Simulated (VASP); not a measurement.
# Zr in VASP: single point with revPBE+D3(BJ)

Aim: the single point of Zr with revPBE+D3(BJ).

All numbers are computed with VASP 6.6.1; they aren't measurements. Logs are shortened: lines on timing, memory, paths and dates and some standing lists are left out, and cuts for length are marked.

### Step 1. The cell of the first run

The cell holds a slab with vacuum, 3 atoms: a = 3.096 Å, b = 3.096 Å, c = 21.977 Å, α = 90.00°, β = 90.00°, γ = 120.00°.

### Step 2. Single point, revPBE+D3(BJ)

INCAR

```
PREC = Accurate
ENCUT = 400
EDIFF = 1E-6
ISMEAR = 1
SIGMA = 0.1
LREAL = False
LASPH = True
NELM = 120
ALGO = Normal
ISIF = 2
LWAVE = False
LCHARG = True
LDIPOL = True
IDIPOL = 3
DIPOL = 0.5 0.5 0.437
GGA = RE
IVDW = 12
LELF = True
LVHAR = True
LVACPOTAV = True
NBANDS = 25
GGA_COMPAT = False
NELMDL = -8
```

KPOINTS

```
regular mesh
0
Gamma
  12 12 1
```

POSCAR

```
Zr
1.0
    3.0962193840      0.0000000000      0.0000000000
   -1.5481096920      2.6814046422      0.0000000000
    0.0000000000      0.0000000000     21.9768068535
Zr
3
Direct
    0.3333333333      0.6666666667      0.3185176103
    0.6666666667      0.3333333333      0.4330177931
    0.3333333333      0.6666666667      0.5591129529
```

Potentials or basis: VASP PAW PBE potentials, release 64 (Zr_sv).

Started as:

```bash
$ cat potpaw_PBE.64/Zr_sv/POTCAR > POTCAR
$ mpirun -np 1 vasp_std > vasp.out
```

OUTCAR:

```text
PREC = Accurate
   ENCUT = 400
   EDIFF = 1E-6
   ISMEAR = 1
   LREAL = False
   LASPH = True
   NELM = 120
   ISIF = 2
   GGA = RE
   IVDW = 12
   NELMDL = -8
 IVDW          = 12

 ion  position               nearest neighbor table
   1  0.333  0.667  0.319-   2 3.09   2 3.09   2 3.09
   2  0.667  0.333  0.433-   1 3.09   1 3.09   1 3.09   3 3.30   3 3.30   3 3.30
   3  0.333  0.667  0.559-   2 3.30   2 3.30   2 3.30

  LATTYP: Found a hexagonal cell.
 ALAT       =     3.0962193840
 C/A-ratio  =     7.0979488621

  Lattice vectors:

 A1 = (   3.0962193840,   0.0000000000,   0.0000000000)
 A2 = (  -1.5481096920,   2.6814046422,   0.0000000000)
 A3 = (   0.0000000000,   0.0000000000,  21.9768068535)

Analysis of symmetry for initial positions (statically):
=====================================================================
 Subroutine PRICEL returns:
 Original cell was already a primitive cell.

 Routine SETGRP: Setting up the symmetry group for a
 hexagonal supercell.

 Subroutine GETGRP returns: Found  6 space group operations
 (whereof  6 operations were pure point group operations)
 out of a pool of 24 trial point group operations.

The static configuration has the point symmetry C_3v.

Analysis of symmetry for dynamics (positions and initial velocities):
=====================================================================
 Subroutine PRICEL returns:
 Original cell was already a primitive cell.

 Routine SETGRP: Setting up the symmetry group for a
 hexagonal supercell.

 Subroutine GETGRP returns: Found  6 space group operations
 (whereof  6 operations were pure point group operations)
 out of a pool of 24 trial point group operations.

The dynamic configuration has the point symmetry C_3v.

 Subroutine INISYM returns: Found  6 space group operations
 (whereof  6 operations are pure point group operations),
 and found     1 'primitive' translations

----------------------------------------------------------------------------------------

                                     Primitive cell

  volume of cell :     182.4562

  direct lattice vectors                    reciprocal lattice vectors
     3.096219384  0.000000000  0.000000000     0.322974530  0.186469432  0.000000000
    -1.548109692  2.681404642  0.000000000     0.000000000  0.372938864  0.000000000
     0.000000000  0.000000000 21.976806854     0.000000000  0.000000000  0.045502516

  length of vectors
     3.096219384  3.096219384 21.976806854     0.372938864  0.372938864  0.045502516

  position of ions in fractional coordinates (direct lattice)
     0.333333333  0.666666667  0.318517610
     0.666666667  0.333333333  0.433017793
     0.333333333  0.666666667  0.559112953

  ion indices of the primitive-cell ions
   primitive index   ion index
                 1           1
                 2           2
                 3           3

----------------------------------------------------------------------------------------

 KPOINTS: regular mesh

Automatic generation of k-mesh.
 Grid dimensions read from file:
 generate k-points for:   12   12    1

 Generating k-lattice:

  Cartesian coordinates                     Fractional coordinates (reciprocal lattice)
     0.026914544  0.015539119  0.000000000     0.083333333  0.000000000  0.000000000
     0.000000000  0.031078239  0.000000000     0.000000000  0.083333333  0.000000000
     0.000000000  0.000000000  0.045502516     0.000000000  0.000000000  1.000000000

  Length of vectors
     0.031078239  0.031078239  0.045502516

  Shift w.r.t. Gamma in fractional coordinates (k-lattice)
     0.000000000  0.000000000  0.000000000

 Subroutine IBZKPT returns following result:
 ===========================================

 Found     19 irreducible k-points:

 Following reciprocal coordinates:
            Coordinates               Weight
  0.000000  0.000000  0.000000      1.000000
  0.083333  0.000000  0.000000      6.000000
  0.166667  0.000000  0.000000      6.000000
  0.250000  0.000000  0.000000      6.000000
  0.333333  0.000000  0.000000      6.000000
  0.416667  0.000000  0.000000      6.000000
[... 11 lines left out ...]
  0.333333  0.250000  0.000000     12.000000
  0.333333  0.333333  0.000000      2.000000
   k-points           NKPTS =     19   k-points in BZ     NKDIM =     19   number of bands    NBANDS=     25
   number of dos      NEDOS =    301   number of ions     NIONS =      3
   total plane-waves  NPLWV =  57600
   dimension x,y,z NGX =    20 NGY =   20 NGZ =  144
   dimension x,y,z NGXF=    40 NGYF=   40 NGZF=  288
   ions per type =               3
   NGX,Y,Z   is equivalent  to a cutoff of  10.74, 10.74, 10.89 a.u.
   NGXF,Y,Z  is equivalent  to a cutoff of  21.48, 21.48, 21.79 a.u.
 SYSTEM =  unknown system
   PREC   = accura    normal or accurate (medium, high low for compatibility)
   ISTART =      0    job   : 0-new  1-cont  2-samecut
   ICHARG =      2    charge: 1-file 2-atom 10-const
   ISPIN  =      1    spin polarized calculation?
   LNONCOLLINEAR =      F non collinear calculations
   LSORBIT =      F    spin-orbit coupling
   LASPH  =      T    aspherical Exc in radial PAW
   ENCUT  =  400.0 eV  29.40 Ry    5.42 a.u.   5.05  5.05 35.84*2*pi/ulx,y,z
   NELM   =    120;   NELMIN=  2; NELMDL= -8     # of ELM steps
   EDIFF  = 0.1E-05   stopping-criterion for ELM
   LREAL  =      F    real-space projection
   EDIFFG = 0.1E-04   stopping-criterion for IOM
   NSW    =      0    number of steps for IOM
   IBRION =     -1    ionic relax: 0-MD 1-quasi-New 2-CG
   NFREE  =      0    steps in history (QN), initial steepest desc. (CG)
   ISIF   =      2    stress and relaxation
   ISYM   =      2    0-nonsym 1-usesym 2-fastsym
   POTIM  = 0.5000    time-step for ionic-motion
   TEBEG  =    0.0;   TEEND  =   0.0 temperature during run
   PSTRESS=    0.0 pullay stress
   NELECT =      36.0000    total number of electrons
   NUPDOWN=      -1.0000    fix difference up-down
   EMIN   =  10.00;   EMAX   =-10.00  energy-range for DOS
   EFERMI =   0.00;   METHOD = LEGACY
   ISMEAR =     1;   SIGMA  =   0.10  broadening in eV -4-tet -1-fermi 0-gaus
   EFERMI_NEDOS =   21; number of points for ismear=-14 and -15
   IALGO  =     38    algorithm
   IMIX   =      4    mixing-type and parameters
     AMIX     =   0.40;   BMIX     =  1.00
     AMIX_MAG =   1.60;   BMIX_MAG =  1.00
  volume/ion in A,a.u.               =      60.82       410.43
  Fermi-wavevector in a.u.,A,eV,Ry     =   0.953066  1.801033 12.358634  0.908334
  Thomas-Fermi vector in A             =   2.081686
   LORBIT       =      0    0 simple, 1 ext, 2 COOP (PROOUT), +10 PAW based schemes
   GGA     = RE    functional components
   LHFCALC =     F    Hartree Fock is set to
   AEXX    =    0.0000 exact exchange contribution
   IVDW    =    12    specifies the selected vdW correction
   LEPSILON=     F    determine dielectric tensor
   LRPA    =     F    only Hartree local field effects (RPA)
 non-spin polarized calculation
 Methfessel and Paxton  Order N= 1 SIGMA  =   0.10
  energy-cutoff  :      400.00
  volume of cell :      182.46
 maximum number of plane-waves:      3347
   NGX = 11   NGY = 11   NGZ = 71

 dipolmoment           0.000000      0.000000      0.018369 electrons x Angstroem

 number of electron      36.0000001 magnetization

 dipolmoment           0.000000      0.000000     -0.008745 electrons x Angstroem

 Free energy of the ion-electron system (eV)
  ---------------------------------------------------
  ext. energy  EPLUGINS =         0.00000000
  ---------------------------------------------------
  free energy    TOTEN  =       -22.78063524 eV

  energy without entropy =      -22.78273372  energy(sigma->0) =      -22.78133474

 E-fermi :   0.9781     XC(G=0):  -5.0352

 val. band max:        0.9631319096   @ k =   0.2500   0.0000   0.0000
 cond. band min:       0.9986756926   @ k =   0.2500   0.0833   0.0000
 fundamental gap:      0.0355437830
 Fermi energy:         0.9780753541

 k-point     1 :       0.0000    0.0000    0.0000
  band No.  band energies     occupation
      1     -47.7671      2.00000
      2     -47.7321      2.00000
      3     -47.4069      2.00000
      4     -26.0824      2.00000
      5     -25.8459      2.00000
      6     -25.2566      2.00000
[... 17 lines left out ...]
     24       2.5118     -0.00000
     25       2.5118     -0.00000

 k-point     2 :       0.0833    0.0000    0.0000
  band No.  band energies     occupation
      1     -47.7578      2.00000
      2     -47.7224      2.00000
      3     -47.3982      2.00000
      4     -26.0637      2.00000
      5     -25.8384      2.00000
      6     -25.3360      2.00000
[... 17 lines left out ...]
     24       2.4080     -0.00000
     25       2.6973     -0.00000

 k-point     3 :       0.1667    0.0000    0.0000
  band No.  band energies     occupation
      1     -47.7323      2.00000
      2     -47.6957      2.00000
      3     -47.3745      2.00000
      4     -26.0131      2.00000
      5     -25.8211      2.00000
      6     -25.5248      2.00000
[... 17 lines left out ...]
     24       2.9341     -0.00000
     25       3.2293      0.00000

 k-point     4 :       0.2500    0.0000    0.0000
  band No.  band energies     occupation
      1     -47.6973      2.00000
      2     -47.6589      2.00000
      3     -47.3418      2.00000
      4     -25.9576      2.00000
      5     -25.8188      2.00000
      6     -25.7615      2.00000
[... 17 lines left out ...]
     24       3.6106      0.00000
     25       3.6763      0.00000

 k-point     5 :       0.3333    0.0000    0.0000
  band No.  band energies     occupation
      1     -47.6620      2.00000
      2     -47.6216      2.00000
      3     -47.3089      2.00000
      4     -26.0517      2.00000
      5     -26.0083      2.00000
      6     -25.8992      2.00000
[... 17 lines left out ...]
     24       3.9275      0.00000
     25       3.9576      0.00000

 k-point     6 :       0.4167    0.0000    0.0000
  band No.  band energies     occupation
      1     -47.6359      2.00000
      2     -47.5941      2.00000
      3     -47.2846      2.00000
      4     -26.2111      2.00000
      5     -26.1813      2.00000
      6     -25.9968      2.00000
[... 17 lines left out ...]
     24       4.3027      0.00000
     25       4.7222      0.00000
[... 253 lines left out ...]
 k-point    16 :       0.4167    0.1667    0.0000
  band No.  band energies     occupation
      1     -47.6182      2.00000
      2     -47.5753      2.00000
      3     -47.2680      2.00000
      4     -26.1889      2.00000
      5     -26.1634      2.00000
      6     -25.9746      2.00000
[... 17 lines left out ...]
     24       4.5784      0.00000
     25       4.7653      0.00000

 k-point    17 :       0.2500    0.2500    0.0000
  band No.  band energies     occupation
      1     -47.6265      2.00000
      2     -47.5841      2.00000
      3     -47.2757      2.00000
      4     -26.0900      2.00000
      5     -26.0572      2.00000
      6     -25.9155      2.00000
[... 17 lines left out ...]
     24       3.8330      0.00000
     25       4.2144      0.00000

 k-point    18 :       0.3333    0.2500    0.0000
  band No.  band energies     occupation
      1     -47.6134      2.00000
      2     -47.5703      2.00000
      3     -47.2635      2.00000
      4     -26.0956      2.00000
      5     -26.0706      2.00000
      6     -25.9137      2.00000
[... 17 lines left out ...]
     24       4.3285      0.00000
     25       4.4204      0.00000

 k-point    19 :       0.3333    0.3333    0.0000
  band No.  band energies     occupation
      1     -47.6087      2.00000
      2     -47.5652      2.00000
      3     -47.2591      2.00000
      4     -25.9990      2.00000
      5     -25.9695      2.00000
      6     -25.9417      2.00000
[... 17 lines left out ...]
     24       4.3300      0.00000
     25       4.4256      0.00000

------------------------ aborting loop because EDIFF is reached ----------------------------------------

 Edisp (eV)   -2.05997

 E8    (eV) :    -1.5759

  FORCE on cell =-STRESS in cart. coord.  units (eV):
  Direction    XX          YY          ZZ          XY          YZ          ZX
  --------------------------------------------------------------------------------------
  -------------------------------------------------------------------------------------
  Total      -0.92718    -0.92718    -1.24364     0.00000     0.00000    -0.00000
  in kB      -8.14171    -8.14171   -10.92058     0.00000     0.00000    -0.00000
  external pressure =       -9.07 kB  Pullay stress =        0.00 kB

 VOLUME and BASIS-vectors are now :
 -----------------------------------------------------------------------------
  energy-cutoff  :      400.00
  volume of cell :      182.46
      direct lattice vectors                 reciprocal lattice vectors
     3.096219384  0.000000000  0.000000000     0.322974530  0.186469432  0.000000000
    -1.548109692  2.681404642  0.000000000     0.000000000  0.372938864  0.000000000
     0.000000000  0.000000000 21.976806854     0.000000000  0.000000000  0.045502516

 POSITION                                       TOTAL-FORCE (eV/Angst)
 -----------------------------------------------------------------------------------
     -0.00000      1.78760      7.00000        -0.000000     -0.000000     -0.117116
      1.54811      0.89380      9.51635         0.000000      0.000000      0.623938
     -0.00000      1.78760     12.28752         0.000000     -0.000000     -0.506822
 -----------------------------------------------------------------------------------
    total drift:                                0.000000     -0.000000      0.000395

  FREE ENERGIE OF THE ION-ELECTRON SYSTEM (eV)
  ---------------------------------------------------
  free  energy   TOTEN  =       -24.8406031897 eV

  energy  without entropy=      -24.8427016640  energy(sigma->0) =      -24.84130268

 vacuum level on the upper side and lower side of the slab         4.925         5.117
```

Run time: 74 s. Hardware: 1 thread of Intel Xeon (Emerald Rapids), shared host; peak memory 0.25 GiB.

What came out:

| Quantity | Value |
| --- | --- |
| Free energy | -24.8406 eV |
| Largest force | 0.624 eV/Å |
| Band gap on the k mesh | zero (bands 18 and 19 overlap by 0.55 eV) |
| Dispersion energy per atom | -0.687 eV |

Forces in eV/Å, atoms in the order of the input:
```
Zr   0.000  0.000 -0.117
Zr   0.000  0.000  0.624
Zr   0.000  0.000 -0.507
```

Caveat: the PAW data sets were made with another functional, which shifts forces and pressure a little.

The gap in the log of VASP goes by the Fermi energy; the results here count the filled bands.